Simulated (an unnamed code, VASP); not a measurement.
# WSe2: VASP beside the unnamed code

The input POSCAR:

```
WSe2
1.0
    3.3144222650      0.0000000000      0.0000000000
   -1.6572111325      2.8703738804      0.0000000000
    0.0000000000      0.0000000000     31.2377754424
W Se
1 2
Direct
    0.3333333333      0.6666666667      0.2881127056
    0.6666666667      0.3333333333      0.3412818312
    0.6666666667      0.3333333333      0.2349435800
```

File INCAR.step1:

```
PREC = Accurate
ENCUT = 520
ISMEAR = 0
SIGMA = 0.01
LREAL = False
LASPH = True
NELM = 100
LDIPOL = True
IDIPOL = 3
DIPOL = 0.5 0.5 0.288
NBANDS = 20
GGA = PE
ALGO = Normal
EDIFF = 1E-4
LWAVE = True
LCHARG = False
```

INCAR.step2

```
PREC = Accurate
ENCUT = 520
EDIFF = 1E-6
ISMEAR = 0
SIGMA = 0.01
LREAL = False
LASPH = True
NELM = 100
ALGO = Normal
ISIF = 2
LWAVE = False
LCHARG = False
LDIPOL = True
IDIPOL = 3
DIPOL = 0.5 0.5 0.288
METAGGA = R2SCAN
LMIXTAU = True
NBANDS = 20
ISTART = 1
```

The input KPOINTS:

```
regular mesh
0
Gamma
  12 12 1
```

Input for the unnamed code:

```yaml
crystal:
  lattice:
    - [3.314422265, 0.0, 0.0]
    - [-1.6572111325, 2.8703738804, 0.0]
    - [0.0, 0.0, 31.2377754424]
  atoms:
    - { symbol: W, position: [0.3333333333, 0.6666666667, 0.2881127056] }
    - { symbol: Se, position: [0.6666666667, 0.3333333333, 0.3412818312] }
    - { symbol: Se, position: [0.6666666667, 0.3333333333, 0.23494358] }
  periodic: [true, true, false]
kpoints:
  mp_grid: { grid: [12, 12, 1] }
  band_path:
    path: [[0.0, 0.0, 0.0], [0.5, 0.0, 0.0], [0.3333333333, 0.3333333333, 0.0]]
    npoints: 1
hamiltonian:
  xc: r2scan
scf:
  occupations: { method: fixed }
  n_extra_bands: 4
output:
  forces: true
  stress: true
  eigenvalues: true
```

Alike in both runs: task single point; functional r2SCAN; k mesh 12 × 12 × 1; no spin polarisation.

```csv
,VASP,unnamed code
version,VASP 6.6.1,unnamed code
potentials or method,"VASP PAW PBE potentials, release 64 (W_sv, Se)","plane waves, PAW"
plane-wave cutoff (eV),520,500
occupations,"gaussian, width 0.01 eV",fixed
valence electrons in the cell,26,46
```

```csv
,VASP,unnamed code,unnamed code less VASP
gap on the k mesh at the Fermi level (eV),1.64,1.64,+0.002
rms of the force components (eV/Å),0.021,0.000,-0.0210
```

VASP's potentials were made for PBE, not for r2SCAN. Atom by atom the forces differ by 0.021 eV/Å (rms over components). VASP's potentials hold 26 valence electrons a cell and the unnamed code's 46, so a difference there can come from the potentials and not from the codes.

Spin-orbit coupling is off throughout.

Time and hardware:

- unnamed code: 14 s of wall time on 2 threads of an AMD EPYC 7R13 (Zen 3), started by `dft run input.yaml --threads 2 --pin off --max-ram 20275MiB --backend cpu --events-out ev --progress --plain --runs-dir out`.

Each time is that of a single run on a host shared with other jobs, which can slow it. A time includes anything else that the run computed. The unnamed code was a development build. These times show the scale of the cost.
